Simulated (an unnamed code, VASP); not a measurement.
**Two plane-wave programs on Al5P2**

```xyz
14
Lattice="7.7898 -2.7545 0.0000 7.7898 2.7545 0.0000 -1.1752 0.0000 5.7249" Properties=species:S:1:pos:R:3 pbc="T T T"
Al    3.7015   -0.7475    4.0259
Al    4.2891    0.7475    1.1634
Al   12.6884   -0.3996    5.1691
Al   13.2760    0.3996    2.3066
Al   10.7029    0.7475    1.6990
Al   10.1153   -0.7475    4.5614
Al    1.7161    0.3996    0.5558
Al    1.1285   -0.3996    3.4183
Al    7.4960    1.0129    1.4312
Al    6.9084   -1.0129    4.2937
P     5.4979    0.8317    3.3130
P     6.0855   -0.8317    0.4506
P     8.9065   -0.8317    2.4119
P     8.3189    0.8317    5.2743
```

Alike in both runs: task relaxation of cell and atoms; functional PBE; k mesh 6 × 6 × 6; occupations gaussian, width 0.1 eV; no spin polarisation.

```csv
,VASP,unnamed code
version,VASP 6.6.1,unnamed code
potentials or method,"VASP PAW PBE potentials, release 64 (Al, P)","scalar-relativistic, plane waves, PAW"
plane-wave cutoff (eV),510,420
valence electrons in the cell,50,50
```

|  | VASP | unnamed code | unnamed code less VASP |
| --- | --- | --- | --- |
| gap on the k mesh at the Fermi level, each at its own relaxed structure (eV) | none | none | - |
| relaxed volume (Å³/atom) | 17.42 | 17.40 | -0.011 |
| relaxed length of the cell vector where the two differ most in proportion (Å) | 8.168 | 8.144 | -0.0244 |

A gap of «none» marks a metal or a gap that the smearing closes.

Run times:

|  | VASP | unnamed code |
| --- | --- | --- |
| wall time | not given | 176 s |
| run on | 8 cores (one MPI rank each) | 1 thread |
| processor | Intel Xeon Platinum 8259CL (Skylake/Cascade Lake) | Intel Xeon 6975P-C (Granite Rapids) |
| launch command | `mpirun -np 8 vasp_std > vasp.out` | `dft run input.yaml --threads 1 --pin off --max-ram 2560MiB --backend cpu --events-out ev --progress --plain --runs-dir out` |

Each time is that of a single run on a shared host, so it is rough. The unnamed code's time covers its whole relaxation, of 9 steps. The unnamed code was a development build. These times show the scale of the cost.
